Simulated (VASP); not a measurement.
# FeO (R-3m) in VASP: single point with PBEsol-based global hybrid with 25 % exact exchange

Aim: the single point of FeO with PBEsol-based global hybrid with 25 % exact exchange.

All numbers are computed with VASP 6.6.1; they aren't measurements. Logs are shortened: lines on timing, memory, paths and dates and some standing lists are left out, and cuts for length are marked.

### 1 The cell of the first run

Symmetry: R-3m, No. 166, trigonal system. Conventional cell: a = 2.995 Å, b = 2.995 Å, c = 7.281 Å, α = 90.00°, β = 90.00°, γ = 120.00°. Within 2.8 Å of Fe (site symmetry -3m) lie 6 O at 2.11 Å. Within 2.8 Å of O (site symmetry -3m) lie 6 Fe at 2.11 Å.

### 2 Single point, PBEsol-based global hybrid with 25 % exact exchange, collinear spin, ferromagnetic start

The input, POSCAR:

```
FeO
1.0
    1.4974844598      0.8645730560      2.4270032402
   -1.4974844598      0.8645730560      2.4270032402
    0.0000000000     -1.7291461119      2.4270032402
Fe O
1 1
Direct
    0.0000000000      0.0000000000      0.0000000000
    0.5000000000      0.5000000000      0.5000000000
```

The input, INCAR.step1:

```
SYSTEM = FeO
PREC = Accurate
ENCUT = 520
EDIFF = 1E-5
ISMEAR = -1
SIGMA = 0.05
LREAL = .False.
LASPH = .True.
NELM = 150
ALGO = Normal
ISIF = 2
LWAVE = .True.
LCHARG = .False.
ISPIN = 2
MAGMOM = 3 0
LORBIT = 11
LMAXMIX = 4
GGA = PE
NBANDS = 18
KPAR = 4
```

The input, INCAR.step2:

```
SYSTEM = FeO
PREC = Accurate
ENCUT = 520
EDIFF = 1E-7
ISMEAR = -1
SIGMA = 0.05
LREAL = .False.
LASPH = .True.
NELM = 150
ALGO = Normal
ISIF = 2
LWAVE = .False.
LCHARG = .False.
ISPIN = 2
MAGMOM = 3 0
LORBIT = 11
LMAXMIX = 4
GGA = PS
LHFCALC = .True.
AEXX = 0.25
PRECFOCK = Normal
ISTART = 1
NBANDS = 18
KPAR = 4
```

The input, KPOINTS:

```
regular mesh
0
Gamma
  6 6 6
  0 0 0
```

Potentials or basis: VASP PAW PBE potentials, release 64 (Fe, O).

Run with:

```sh
$ cat potpaw_PBE.64/Fe/POTCAR potpaw_PBE.64/O/POTCAR > POTCAR
$ cp INCAR.step1 INCAR
$ mpirun -np 4 vasp_std > vasp.out
$ cp INCAR.step2 INCAR
$ mpirun -np 4 vasp_std > vasp.out
```

OUTCAR:

```text
SYSTEM = FeO
   PREC = Accurate
   ENCUT = 520
   EDIFF = 1E-7
   ISMEAR = -1
   LREAL = .False.
   LASPH = .True.
   NELM = 150
   ISIF = 2
   ISPIN = 2
   LORBIT = 11
   GGA = PS
   LHFCALC = .True.
   AEXX = 0.25
   PRECFOCK = Normal
   ISTART = 1

 ion  position               nearest neighbor table
   1  0.000  0.000  0.000-   2 2.11   2 2.11   2 2.11   2 2.11   2 2.11   2 2.11
   2  0.500  0.500  0.500-   1 2.11   1 2.11   1 2.11   1 2.11   1 2.11   1 2.11

  LATTYP: Found a trigonal (rhomboedric) cell.
 ALAT       =     2.9799817121
 COS(alpha) =     0.4949580580

  Lattice vectors:

 A1 = (   1.4974844598,   0.8645730560,   2.4270032402)
 A2 = (  -1.4974844598,   0.8645730560,   2.4270032402)
 A3 = (   0.0000000000,  -1.7291461119,   2.4270032402)

Analysis of symmetry for initial positions (statically):
=====================================================================
 Subroutine PRICEL returns:
 Original cell was already a primitive cell.

 Routine SETGRP: Setting up the symmetry group for a
 trigonal (rhombohedral) supercell.

 Subroutine GETGRP returns: Found 12 space group operations
 (whereof 12 operations were pure point group operations)
 out of a pool of 12 trial point group operations.

The static configuration has the point symmetry D_3d.

Analysis of symmetry for dynamics (positions and initial velocities):
=====================================================================
 Subroutine PRICEL returns:
 Original cell was already a primitive cell.

 Routine SETGRP: Setting up the symmetry group for a
 trigonal (rhombohedral) supercell.

 Subroutine GETGRP returns: Found 12 space group operations
 (whereof 12 operations were pure point group operations)
 out of a pool of 12 trial point group operations.

The dynamic configuration has the point symmetry D_3d.

Analysis of structural, dynamic, and magnetic symmetry:
=====================================================================
 Subroutine PRICEL returns:
 Original cell was already a primitive cell.

 Routine SETGRP: Setting up the symmetry group for a
 trigonal (rhombohedral) supercell.

 Subroutine GETGRP returns: Found 12 space group operations
 (whereof 12 operations were pure point group operations)
[... 121 lines left out ...]
     AMIX     =   0.40;   BMIX     =  1.00
     AMIX_MAG =   1.60;   BMIX_MAG =  1.00
  volume/ion in A,a.u.               =       9.43        63.61
  Fermi-wavevector in a.u.,A,eV,Ry     =   1.482480  2.801482 29.902180  2.197748
  Thomas-Fermi vector in A             =   2.596261
   LORBIT       =     11    0 simple, 1 ext, 2 COOP (PROOUT), +10 PAW based schemes
   GGA     = PS    functional components
   LHFCALC =     T    Hartree Fock is set to
   PRECFOCK=normal    Normal, Fast or Accurate (Low or Medium for compatibility)
   ENCUT4O =  -1.0   cutoff for four orbital integrals eV
   NKREDX  =     1    reduce k-point grid by
   NKREDY  =     1    reduce k-point grid by
   NKREDZ  =     1    reduce k-point grid by
   AEXX    =    0.2500 exact exchange contribution
   HFSCREEN=    0.0000 screening length (either q_TF or 0.3 A-1)
   HFSCREENC=   0.0000 screening length for correlation (either q_TF or 0.3 A-1)
   ENCUTFOCK=  -1.0 apply spherical cutoff to Coloumb kernel
   IVDW    =     0    specifies the selected vdW correction
   LEPSILON=     F    determine dielectric tensor
   LRPA    =     F    only Hartree local field effects (RPA)
 spin polarized calculation
  energy-cutoff  :      520.00
  volume of cell :       18.85
 maximum number of plane-waves:       531
 NGX is ok and might be reduce to    24

 number of electron      14.0000002 magnetization       3.9999998

 Free energy of the ion-electron system (eV)
  ---------------------------------------------------
  ext. energy  EPLUGINS =         0.00000000
  ---------------------------------------------------
  free energy    TOTEN  =       -23.80346702 eV

  energy without entropy =      -23.80346702  energy(sigma->0) =      -23.80346702

 E-fermi :   6.6789     XC(G=0):  -9.9492

 val. band max:        5.7148558174   @ k =   0.5000   0.5000   0.5000
 cond. band min:       8.0248682930   @ k =   0.0000   0.0000   0.0000
 fundamental gap:      2.3100124756
 Fermi energy:         6.6789076506

 spin component 1

 k-point     1 :       0.0000    0.0000    0.0000
  band No.  band energies     occupation
      1     -17.4876      1.00000
      2      -0.4810      1.00000
      3      -0.4810      1.00000
      4       0.3026      1.00000
      5       0.3026      1.00000
      6       1.1431      1.00000
[... 493 lines left out ...]
     17      38.6813      0.00000
     18      38.7861      0.00000

 [... further k-points ...]

 spin component 2

 k-point     1 :       0.0000    0.0000    0.0000
  band No.  band energies     occupation
      1     -16.8532      1.00000
      2       2.0222      1.00000
      3       2.1023      1.00000
      4       2.1023      1.00000
      5       3.9816      1.00000
      6       8.2428      0.00000
[... 493 lines left out ...]
     17      38.9260      0.00000
     18      40.0488      0.00000

 [... further k-points ...]
[... 5 lines left out ...]
  --------------------------------------------------------------------------------------
  -------------------------------------------------------------------------------------
  Total        1.2904660      1.2904660      0.5065807      0.0000000      0.0000000      0.0000000
  in kB      109.6658820    109.6658820     43.0500406      0.0000000      0.0000000      0.0000000
  external PRESSURE =      87.4606016 kB  Pullay stress =       0.0000000 kB

 VOLUME and BASIS-vectors are now :
 -----------------------------------------------------------------------------
  energy-cutoff  :      520.00
  volume of cell :       18.85
      direct lattice vectors                 reciprocal lattice vectors
     1.497484460  0.864573056  2.427003240     0.333893281  0.192773376  0.137343588
    -1.497484460  0.864573056  2.427003240    -0.333893281  0.192773376  0.137343588
     0.000000000 -1.729146112  2.427003240     0.000000000 -0.385546752  0.137343588

 POSITION                                       TOTAL-FORCE (eV/Angst)
 -----------------------------------------------------------------------------------
      0.00000      0.00000      0.00000        -0.000000      0.000000      0.000000
      0.00000      0.00000      3.64050         0.000000      0.000000     -0.000000
 -----------------------------------------------------------------------------------
    total drift:                               -0.000000      0.000000     -0.000000

  FREE ENERGIE OF THE ION-ELECTRON SYSTEM (eV)
  ---------------------------------------------------
  free  energy   TOTEN  =       -23.8034670210 eV

  energy  without entropy=      -23.8034670210  energy(sigma->0) =      -23.80346702

 total charge

# of ion       s       p       d       tot
------------------------------------------
    1        0.307   0.416   6.108   6.831
    2        1.550   3.521   0.000   5.071
--------------------------------------------------
tot          1.857   3.937   6.108  11.902

 magnetization (x)

# of ion       s       p       d       tot
------------------------------------------
    1        0.020   0.017   3.646   3.682
    2        0.029   0.207   0.000   0.237
--------------------------------------------------
tot          0.049   0.224   3.646   3.918
```

OUTCAR.step1:

```text
SYSTEM = FeO
   PREC = Accurate
   ENCUT = 520
   EDIFF = 1E-5
   ISMEAR = -1
   LREAL = .False.
   LASPH = .True.
   NELM = 150
   ISIF = 2
   ISPIN = 2
   LORBIT = 11
   GGA = PE
[... 1257 lines left out ...]

 total charge

# of ion       s       p       d       tot
------------------------------------------
    1        0.305   0.402   6.130   6.837
    2        1.557   3.473   0.000   5.029
--------------------------------------------------
tot          1.862   3.874   6.130  11.866

 magnetization (x)

# of ion       s       p       d       tot
------------------------------------------
    1        0.028   0.023   3.556   3.606
    2        0.032   0.277   0.000   0.309
--------------------------------------------------
tot          0.060   0.300   3.556   3.916
```

It took 69 min on 4 MPI ranks of Intel Xeon Platinum 8259CL at 2.50GHz (Skylake/Cascade Lake), shared host; peak memory 0.16 GiB.

What came out:

* Free energy: -23.8035 eV
* Pressure: 8.7 GPa
* Band gap on the k mesh: 2.31 eV (least direct gap 3.88 eV)
* Net moment: 4.00 μB per cell
* Site moments: Fe +3.68; O +0.24 μB
* Valence electrons inside the program's atomic spheres: Fe 6.83; O 5.07

Stress tensor (GPa, compression positive):
```
10.97  0.00  0.00
 0.00 10.97  0.00
 0.00  0.00  4.31
```

Levels at points of the mesh, in eV from the valence-band top:
Spin up:
```
           k point  band 6  band 7  band 8  band 9  band 10  band 11  band 12  band 13
(0.00, 0.00, 0.00)   -4.57   -4.48   -4.48   -4.42     2.31    17.61    19.48    19.48
(0.50, 0.00, 0.00)   -4.31   -3.60   -1.01   -0.98     6.00    11.66    14.94    15.49
(0.50, 0.50, 0.00)   -5.33   -4.68   -4.41   -3.64     7.88    11.61    12.88    17.92
(0.50, 0.50, 0.50)   -4.97   -2.88   -1.11   -1.11     6.22    11.72    15.03    15.03
```
Spin down:
```csv
k point,band 3,band 4,band 5,band 6,band 7,band 8
"(0.00, 0.00, 0.00)",-3.61,-3.61,-1.73,2.53,2.53,3.28
"(0.50, 0.00, 0.00)",-5.81,-5.61,-0.26,4.15,4.38,6.68
"(0.50, 0.50, 0.00)",-5.09,-5.08,-2.21,3.02,4.15,5.06
"(0.50, 0.50, 0.50)",-5.75,-5.75,0.00,4.42,4.42,6.71
```

Caveat: the k points lie up to 0.43 Å⁻¹ apart; the PAW data sets were made with another functional, which shifts forces and pressure a little; a cell with one magnetic atom can't hold antiferromagnetic order, which such compounds often take.
